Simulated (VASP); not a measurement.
Write the native input for VASP 6.6.1 that does the following.

```yaml
Task: relaxation of cell and atoms
Functional: PBE
Potentials_or_basis: VASP PAW PBE potentials, release 64 (Cd, Se, S)
Cutoff: 600 eV
k_mesh: 6 × 6 × 1
Occupations: gaussian, width 0.1 eV
Spin: no spin polarisation
Dipole_correction: no
Further_INCAR_settings: ALGO = Normal; EDIFF = 1e-06; IBRION = 2; EDIFFG = -0.04; NSW = 90; ISIF = 3
```

The structure of Cd3Se2S lies in POSCAR:

```
Cd3Se2S
1.0
    4.1602778100      0.0000000000      0.0000000000
   -2.0801389100      3.6029062700      0.0000000000
    0.0000000000      0.0000000000     20.2970885500
Cd Se S
6 4 2
Direct
    0.6666666700      0.3333333300      0.1667414500
    0.6666666700      0.3333333300      0.5000747800
    0.6666666700      0.3333333300      0.8334081200
    0.3333333300      0.6666666700      0.0000747800
    0.3333333300      0.6666666700      0.3334081200
    0.3333333300      0.6666666700      0.6667414500
    0.6666666700      0.3333333300      0.2922585400
    0.6666666700      0.3333333300      0.6255918700
    0.3333333300      0.6666666700      0.1255918700
    0.3333333300      0.6666666700      0.7922585400
    0.6666666700      0.3333333300      0.9589252100
    0.3333333300      0.6666666700      0.4589252100
```

The input as run:

INCAR

```
ALGO = Normal ; EDIFF = 1E-6
EDIFFG = -0.04 ; ENCUT = 600
GGA = PE ; IBRION = 2
ISIF = 3 ; ISMEAR = 0
LASPH = T ; LCHARG = F
LREAL = F ; LWAVE = F
NELM = 80 ; NSW = 90
PREC = Accurate ; SIGMA = 0.1
```

KPOINTS

```
k-points
0
Gamma
  6 6 1
```

Potentials or basis: VASP PAW PBE potentials, release 64 (Cd, Se, S).

Launch:

```bash
$ cat potpaw_PBE.64/Cd/POTCAR potpaw_PBE.64/Se/POTCAR potpaw_PBE.64/S/POTCAR > POTCAR
$ mpirun -np 1 vasp_std > vasp.out
```

Results of the run:

```json
{"Relaxed volume": "28.62 Å³/atom", "Relaxed cell": "a = 4.326 Å, b = 4.326 Å, c = 21.193 Å, α = 90.00°, β = 90.00°, γ = 120.00°", "Space group after relaxing (to 0.1 Å)": "P6_3mc (No. 186)", "Energy gained by relaxing": "81.0 meV/atom", "Ionic steps": "9", "Pressure after relaxing": "0.0 GPa", "Largest force after relaxing": "0.017 eV/Å", "Band gap on the k mesh": "0.60 eV"}
```

Caveat: semilocal functionals underestimate gaps, and a narrow one can read as zero.

Run time: 28 min on 1 thread of Intel Xeon 8481C, on a shared host, peak memory 0.6 GiB.
